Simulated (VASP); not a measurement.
# Pb (Im-3m) in VASP: notebook, part 2 of 2

VASP 6.6.1.

## (3) Single point, PBEsol

This run uses another cell than the first one, of 30.13 Å³/atom.

Contents of INCAR:

```
  ALGO = Normal
  EDIFF = 1E-7
  ENCUT = 520
  GGA = PS
  ISIF = 2
  ISMEAR = 0
  LASPH = T
  LCHARG = F
  LREAL = F
  LWAVE = F
  NBANDS = 13
  NELM = 80
  PREC = Accurate
  SIGMA = 0.1
```

Contents of KPOINTS:

```
k-points
0
Gamma
  10 10 10
```

Contents of POSCAR:

```
Pb
1.0
   -1.9601691733      1.9601691733      1.9601691733
    1.9601691733     -1.9601691733      1.9601691733
    1.9601691733      1.9601691733     -1.9601691733
Pb
1
Direct
    0.0000000000      0.0000000000      0.0000000000
```

Potentials or basis: VASP PAW PBE potentials, release 64 (Pb_d).

The run is started by

```sh
> cat potpaw_PBE.64/Pb_d/POTCAR > POTCAR
> mpirun -np 1 vasp_std > vasp.out
```

OUTCAR:

```text
EDIFF = 1E-7
   ENCUT = 520
   GGA = PS
   ISIF = 2
   ISMEAR = 0
   LASPH = T
   LREAL = F
   NELM = 80
   PREC = Accurate

 ion  position               nearest neighbor table
   1  0.000  0.000  0.000-

  LATTYP: Found a body centered cubic cell.
 ALAT       =     3.9203383466

  Lattice vectors:

 A1 = (  -1.9601691733,   1.9601691733,   1.9601691733)
 A2 = (   1.9601691733,  -1.9601691733,   1.9601691733)
 A3 = (   1.9601691733,   1.9601691733,  -1.9601691733)

Analysis of symmetry for initial positions (statically):
=====================================================================
 Subroutine PRICEL returns:
 Original cell was already a primitive cell.

 Routine SETGRP: Setting up the symmetry group for a
 body centered cubic supercell.

 Subroutine GETGRP returns: Found 48 space group operations
 (whereof 48 operations were pure point group operations)
 out of a pool of 48 trial point group operations.

The static configuration has the point symmetry O_h .

Analysis of symmetry for dynamics (positions and initial velocities):
=====================================================================
 Subroutine PRICEL returns:
 Original cell was already a primitive cell.

 Routine SETGRP: Setting up the symmetry group for a
 body centered cubic supercell.

 Subroutine GETGRP returns: Found 48 space group operations
 (whereof 48 operations were pure point group operations)
 out of a pool of 48 trial point group operations.

The dynamic configuration has the point symmetry O_h .

 Subroutine INISYM returns: Found 48 space group operations
 (whereof 48 operations are pure point group operations),
 and found     1 'primitive' translations

----------------------------------------------------------------------------------------

                                     Primitive cell

  volume of cell :      30.1259

  direct lattice vectors                    reciprocal lattice vectors
    -1.960169173  1.960169173  1.960169173     0.000000000  0.255080024  0.255080024
     1.960169173 -1.960169173  1.960169173     0.255080024  0.000000000  0.255080024
     1.960169173  1.960169173 -1.960169173     0.255080024  0.255080024  0.000000000

  length of vectors
     3.395112600  3.395112600  3.395112600     0.360737630  0.360737630  0.360737630

  position of ions in fractional coordinates (direct lattice)
     0.000000000  0.000000000  0.000000000

  ion indices of the primitive-cell ions
   primitive index   ion index
                 1           1

----------------------------------------------------------------------------------------

 KPOINTS: k-points

Automatic generation of k-mesh.
 Grid dimensions read from file:
 generate k-points for:   10   10   10

 Generating k-lattice:

  Cartesian coordinates                     Fractional coordinates (reciprocal lattice)
     0.000000000  0.025508002  0.025508002     0.100000000  0.000000000  0.000000000
     0.025508002  0.000000000  0.025508002     0.000000000  0.100000000  0.000000000
     0.025508002  0.025508002  0.000000000     0.000000000  0.000000000  0.100000000

  Length of vectors
     0.036073763  0.036073763  0.036073763

  Shift w.r.t. Gamma in fractional coordinates (k-lattice)
     0.000000000  0.000000000  0.000000000

 Subroutine IBZKPT returns following result:
 ===========================================

 Found     47 irreducible k-points:

 Following reciprocal coordinates:
            Coordinates               Weight
  0.000000  0.000000  0.000000      1.000000
  0.100000  0.000000  0.000000     12.000000
  0.200000  0.000000  0.000000     12.000000
  0.300000  0.000000  0.000000     12.000000
  0.400000  0.000000  0.000000     12.000000
  0.500000  0.000000  0.000000      6.000000
[... 16 lines left out ...]
  0.300000  0.300000  0.100000      8.000000
 -0.300000  0.300000  0.100000     24.000000
 [... further k-points ...]
   k-points           NKPTS =     47   k-points in BZ     NKDIM =     47   number of bands    NBANDS=     13
   number of dos      NEDOS =    301   number of ions     NIONS =      1
   total plane-waves  NPLWV =  21952
   dimension x,y,z NGX =    28 NGY =   28 NGZ =   28
   dimension x,y,z NGXF=    56 NGYF=   56 NGZF=   56
   ions per type =               1
   NGX,Y,Z   is equivalent  to a cutoff of  13.71, 13.71, 13.71 a.u.
   NGXF,Y,Z  is equivalent  to a cutoff of  27.42, 27.42, 27.42 a.u.
 SYSTEM =  unknown system
   PREC   = accura    normal or accurate (medium, high low for compatibility)
   ISTART =      0    job   : 0-new  1-cont  2-samecut
   ICHARG =      2    charge: 1-file 2-atom 10-const
   ISPIN  =      1    spin polarized calculation?
   LNONCOLLINEAR =      F non collinear calculations
   LSORBIT =      F    spin-orbit coupling
   LASPH  =      T    aspherical Exc in radial PAW
   ENCUT  =  520.0 eV  38.22 Ry    6.18 a.u.   6.31  6.31  6.31*2*pi/ulx,y,z
   NELM   =     80;   NELMIN=  2; NELMDL= -5     # of ELM steps
   EDIFF  = 0.1E-06   stopping-criterion for ELM
   LREAL  =      F    real-space projection
   EDIFFG = 0.1E-05   stopping-criterion for IOM
   NSW    =      0    number of steps for IOM
   IBRION =     -1    ionic relax: 0-MD 1-quasi-New 2-CG
   NFREE  =      0    steps in history (QN), initial steepest desc. (CG)
   ISIF   =      2    stress and relaxation
   ISYM   =      2    0-nonsym 1-usesym 2-fastsym
   POTIM  = 0.5000    time-step for ionic-motion
   TEBEG  =    0.0;   TEEND  =   0.0 temperature during run
   PSTRESS=    0.0 pullay stress
   NELECT =      14.0000    total number of electrons
   NUPDOWN=      -1.0000    fix difference up-down
   EMIN   =  10.00;   EMAX   =-10.00  energy-range for DOS
   EFERMI =   0.00;   METHOD = LEGACY
   ISMEAR =     0;   SIGMA  =   0.10  broadening in eV -4-tet -1-fermi 0-gaus
   EFERMI_NEDOS =   21; number of points for ismear=-14 and -15
   IALGO  =     38    algorithm
   IMIX   =      4    mixing-type and parameters
     AMIX     =   0.40;   BMIX     =  1.00
     AMIX_MAG =   1.60;   BMIX_MAG =  1.00
  volume/ion in A,a.u.               =      30.13       203.30
  Fermi-wavevector in a.u.,A,eV,Ry     =   1.268053  2.396272 21.877591  1.607958
  Thomas-Fermi vector in A             =   2.401168
   LORBIT       =      0    0 simple, 1 ext, 2 COOP (PROOUT), +10 PAW based schemes
   GGA     = PS    functional components
   LHFCALC =     F    Hartree Fock is set to
   AEXX    =    0.0000 exact exchange contribution
   IVDW    =     0    specifies the selected vdW correction
   LEPSILON=     F    determine dielectric tensor
   LRPA    =     F    only Hartree local field effects (RPA)
 non-spin polarized calculation
 Gauss-broadening in eV      SIGMA  =   0.10
  energy-cutoff  :      520.00
  volume of cell :       30.13
 maximum number of plane-waves:       856
 NGX is ok and might be reduce to    28
   NGX = 13   NGY = 13   NGZ = 13

 number of electron      14.0000004 magnetization

 Free energy of the ion-electron system (eV)
  ---------------------------------------------------
  ext. energy  EPLUGINS =         0.00000000
  ---------------------------------------------------
  free energy    TOTEN  =        -3.95125839 eV

  energy without entropy =       -3.94840913  energy(sigma->0) =       -3.94983376

 E-fermi :   7.1267     XC(G=0): -10.3753

 val. band max:        7.0393571714   @ k =   0.5000   0.5000   0.4000
 cond. band min:       7.1779486647   @ k =  -0.4000   0.5000   0.2000
 fundamental gap:      0.1385914932
 Fermi energy:         7.1266735149

 k-point     1 :       0.0000    0.0000    0.0000
  band No.  band energies     occupation
      1      -9.8764      2.00000
      2      -9.8764      2.00000
      3      -9.8764      2.00000
      4      -9.6293      2.00000
      5      -9.6293      2.00000
      6      -4.6416      2.00000
      7      14.8730      0.00000
      8      14.8730      0.00000
      9      14.8730      0.00000
     10      18.2922      0.00000
     11      18.2922      0.00000
     12      18.2922      0.00000
     13      19.1334      0.00000
[... 353 lines left out ...]
 k-point    24 :      -0.3000    0.3000    0.1000
  band No.  band energies     occupation
      1      -9.8952      2.00000
      2      -9.8276      2.00000
      3      -9.6904      2.00000
      4      -9.6438      2.00000
      5      -9.6248      2.00000
      6      -2.6187      2.00000
      7       6.9707      1.97255
      8      11.0706      0.00000
      9      12.0519      0.00000
     10      16.0777      0.00000
     11      17.5061      0.00000
     12      17.5071      0.00000
     13      22.8887      0.00000

 [... further k-points ...]

------------------------ aborting loop because EDIFF is reached ----------------------------------------

  FORCE on cell =-STRESS in cart. coord.  units (eV):
  Direction    XX          YY          ZZ          XY          YZ          ZX
  --------------------------------------------------------------------------------------
  -------------------------------------------------------------------------------------
  Total       -0.0640138     -0.0640138     -0.0640138     -0.0000000     -0.0000000     -0.0000000
  in kB       -3.4044212     -3.4044212     -3.4044212     -0.0000000     -0.0000000     -0.0000000
  external PRESSURE =      -3.4044212 kB  Pullay stress =       0.0000000 kB

 VOLUME and BASIS-vectors are now :
 -----------------------------------------------------------------------------
  energy-cutoff  :      520.00
  volume of cell :       30.13
      direct lattice vectors                 reciprocal lattice vectors
    -1.960169173  1.960169173  1.960169173     0.000000000  0.255080024  0.255080024
     1.960169173 -1.960169173  1.960169173     0.255080024  0.000000000  0.255080024
     1.960169173  1.960169173 -1.960169173     0.255080024  0.255080024  0.000000000

 POSITION                                       TOTAL-FORCE (eV/Angst)
 -----------------------------------------------------------------------------------
      0.00000      0.00000      0.00000        -0.000000      0.000000     -0.000000
 -----------------------------------------------------------------------------------
    total drift:                               -0.000000     -0.000000     -0.000000

  FREE ENERGIE OF THE ION-ELECTRON SYSTEM (eV)
  ---------------------------------------------------
  free  energy   TOTEN  =        -3.9512583854 eV

  energy  without entropy=       -3.9484091334  energy(sigma->0) =       -3.94983376
```

stdout:

```text
POSCAR found type information on POSCAR Pb
 POSCAR found :  1 types and       1 ions
 scaLAPACK will be used
 -----------------------------------------------------------------------------
|                                                                             |
|                                                                             |
|     You enforced a specific xc type in the INCAR file but a different       |
|     I HOPE YOU KNOW WHAT YOU ARE DOING!                                     |
|                                                                             |
 -----------------------------------------------------------------------------

 LDA part: xc-table for (Slater+PW92), standard interpolation
 POSCAR, INCAR and KPOINTS ok, starting setup
 FFT: planning ... GRIDC
 FFT: planning ... GRID_SOFT
 FFT: planning ... GRID
 WAVECAR not read
 entering main loop
```

Run time: 14 s. Hardware: 1 thread of Intel Xeon 8259CL, shared host; peak memory 0.16 GiB.

What came out:

```
Free energy            : -3.9513 eV
Pressure               : -0.3 GPa
Band gap on the k mesh : zero (bands 7 and 8 overlap by 9.59 eV)
```

Caveat: the PAW data sets were made with another functional, which shifts forces and pressure a little; spin-orbit coupling is left out, which moves the levels of the heavy elements.

## (4) Relaxation of cell and atoms, PBEsol

Contents of INCAR:

```
PREC = Accurate ; ENCUT = 600
EDIFF = 1E-6 ; ISMEAR = 0
SIGMA = 0.1 ; LREAL = False
LASPH = True ; NELM = 100
ALGO = Normal ; ISIF = 3
LWAVE = False ; LCHARG = False
GGA = PS ; IBRION = 2
NSW = 80 ; EDIFFG = -0.05
```

Contents of KPOINTS:

```
Automatic mesh
0
Gamma
  10 10 10
```

Contents of POSCAR:

```
Pb
1.0
   -1.5071828596      1.5071828596      1.5071828596
    1.5071828596     -1.5071828596      1.5071828596
    1.5071828596      1.5071828596     -1.5071828596
Pb
1
Direct
    0.0000000000      0.0000000000      0.0000000000
```

The run is started by

```sh
> cat potpaw_PBE.64/Pb_d/POTCAR > POTCAR
> mpirun -np 1 vasp_std > vasp.out
```

Wall time 55 s (1 thread of Intel Xeon 8259CL, shared host); peak memory 0.15 GiB.

The run converged. Its results:

| Item | Value |
| --- | --- |
| Free energy | -3.9379 eV |
| Relaxed volume | 29.75 Å³/atom |
| Relaxed cell | a = 3.381 Å, b = 3.381 Å, c = 3.381 Å, α = 109.47°, β = 109.47°, γ = 109.47° |
| Space group after relaxing (to 0.1 Å) | Im-3m (No. 229) |
| Pressure after relaxing | -0.1 GPa |
| Band gap on the k mesh | zero (bands 7 and 8 overlap by 9.74 eV) |

Final structure:
```yaml
crystal:
  lattice:
    - [-1.95195, 1.95195, 1.95195]
    - [1.95195, -1.95195, 1.95195]
    - [1.95195, 1.95195, -1.95195]
  atoms:
    - { symbol: Pb, position: [0.00000, 0.00000, 0.00000] }
```

Levels at points of the mesh, in eV from the Fermi level:
| k point | band 4 | band 5 | band 6 | band 7 | band 8 | band 9 | band 10 | band 11 |
| --- | --- | --- | --- | --- | --- | --- | --- | --- |
| (0.00, 0.00, 0.00) | -16.75 | -16.75 | -11.85 | 7.87 | 7.87 | 7.87 | 11.19 | 11.21 |
| (0.50, 0.00, 0.00) | -16.76 | -16.59 | -7.85 | -4.11 | 3.57 | 5.26 | 7.73 | 9.10 |
| (0.50, 0.50, 0.50) | -16.63 | -16.63 | -5.02 | -0.35 | -0.35 | -0.35 | 4.65 | 4.65 |

Caveat: the volume moved by over 15 % at a fixed basis, so the end points are rough; the PAW data sets were made with another functional, which shifts forces and pressure a little; spin-orbit coupling is left out, which moves the levels of the heavy elements. Zero-point motion and thermal expansion aren't in these numbers.

## (5) Single point, PBEsol

This run uses another cell than the first one, of 29.88 Å³/atom.

Contents of INCAR:

```
PREC     = Accurate       # precision mode
ENCUT    = 520            # plane-wave cutoff, eV
EDIFF    = 1E-6           # SCF threshold, eV
ISMEAR   = 0              # smearing method
SIGMA    = 0.1            # smearing width, eV
LREAL    = F              # projectors in reciprocal space
LASPH    = T              # aspherical terms in the spheres
NELM     = 100            # most SCF steps
ALGO     = Normal         # electronic algorithm
ISIF     = 2              # what is computed and relaxed
LWAVE    = F              # write WAVECAR
LCHARG   = F              # write CHGCAR
GGA      = PS             # functional
NBANDS   = 13             # bands
```

Contents of KPOINTS:

```
regular mesh
0
Gamma
  16 16 16
```

Contents of POSCAR:

```
Pb
1.0
   -1.9548250921      1.9548250921      1.9548250921
    1.9548250921     -1.9548250921      1.9548250921
    1.9548250921      1.9548250921     -1.9548250921
Pb
1
Direct
    0.0000000000      0.0000000000      0.0000000000
```

The run is started by

```sh
> cat potpaw_PBE.64/Pb_d/POTCAR > POTCAR
> mpirun -np 1 vasp_std > vasp.out
```

Wall time 51 s (1 thread of Intel Xeon 8259CL, shared host); peak memory 0.19 GiB.

The run converged. Its results:

* Free energy: -3.9611 eV
* Pressure: -0.1 GPa
* Band gap on the k mesh: zero (bands 7 and 8 overlap by 9.80 eV)

Levels at points of the mesh, in eV from the Fermi level:
```
           k point  band 5  band 6  band 7  band 8  band 9  band 10
(0.00, 0.00, 0.00)  -16.84  -11.91    7.73    7.73    7.73    11.09
(0.50, 0.00, 0.00)  -16.69   -7.94   -4.18    3.47    5.16     7.61
(0.50, 0.50, 0.50)  -16.73   -5.13   -0.44   -0.44   -0.44     4.55
```

Caveat: the PAW data sets were made with another functional, which shifts forces and pressure a little; spin-orbit coupling is left out, which moves the levels of the heavy elements.

## (6) Summary

| task | cell | k mesh | cutoff (eV) | gap on the mesh (eV) | pressure (GPa) |
| --- | --- | --- | --- | --- | --- |
| single point | a = 2.611 Å, angles 109.5°, 1 atom | 8 × 8 × 8 | 520 | none | 255.0 |
| single point | a = 3.395 Å, angles 109.5°, 1 atom | 10 × 10 × 10 | 520 | none | -0.3 |
| relaxation of cell and atoms | relaxed from a = 2.611 Å, angles 109.5°, 1 atom | 10 × 10 × 10 | 600 | none | -0.1 |
| single point | a = 3.386 Å, angles 109.5°, 1 atom | 16 × 16 × 16 | 520 | none | -0.1 |

Alike in all rows: level PBEsol; potentials or basis VASP PAW PBE potentials, release 64 (Pb_d); no spin polarisation; smearing gaussian 0.1 eV.

Caveats: some runs use coarse meshes; the PAW data sets were made with another functional, which shifts forces and pressure a little; spin-orbit coupling is left out, which moves the levels of the heavy elements; the volume moved by over 15 % at a fixed basis, so the end points are rough (at least some runs).

Total energies depend on the potentials used, so only differences within one code and one set of settings carry meaning.
